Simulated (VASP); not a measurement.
## HfO2: single point with HSE06

The system is HfO2, a slab with vacuum.

```
Hf O
1.0
     3.09594    0.00000    0.00000
    -1.54797    2.68116    0.00000
     0.00000    0.00000   29.68409
Hf O
1 2
Direct
  0.33333 0.66667 0.30319
  0.66667 0.33333 0.34204
  0.66667 0.33333 0.26435
```

```
Program                            : VASP 6.6.1
Task                               : single point
Functional                         : HSE06
Potentials or basis                : VASP PAW PBE potentials, release 64 (Hf_pv, O)
Cutoff                             : 520 eV
k mesh                             : 6 × 6 × 1
Occupations                        : gaussian, width 0.01 eV
Spin                               : no spin polarisation
Dipole correction                  : yes
Grid for exact exchange (PRECFOCK) : Normal
Further INCAR settings             : ALGO = Normal; EDIFF = 1e-07; NBANDS = 18
Share of exact exchange            : 0.25
Screening parameter                : 0.2079 1/Å
```

```yaml
Largest_force: 0.411 eV/Å
Band_gap_on_the_k_mesh: 3.54 eV (least direct gap 3.71 eV)
```

Forces on the atoms (eV/Å):
```
Hf   0.000  0.000  0.000
O    0.000  0.000 -0.411
O    0.000  0.000  0.411
```

Levels at points of the mesh, in eV from the valence-band top:
| k point | band 7 | band 8 | band 9 | band 10 | band 11 | band 12 | band 13 | band 14 | band 15 | band 16 |
| --- | --- | --- | --- | --- | --- | --- | --- | --- | --- | --- |
| (0.00, 0.00, 0.00) | -3.28 | -3.28 | -1.80 | -1.80 | -0.23 | 5.10 | 7.18 | 7.98 | 7.98 | 8.51 |
| (0.50, 0.00, 0.00) | -3.07 | -3.03 | -3.03 | -1.64 | -0.12 | 3.91 | 8.26 | 8.73 | 9.35 | 11.05 |

It took 42 min on 1 thread of Intel(R) Xeon(R) Platinum 8375C CPU @ 2.90GHz (Ice Lake), on a shared host, peak memory 0.5 GiB.

Caveat: the PAW data sets were made with another functional, which shifts forces and pressure a little; spin-orbit coupling is left out, which moves the levels of the heavy elements.
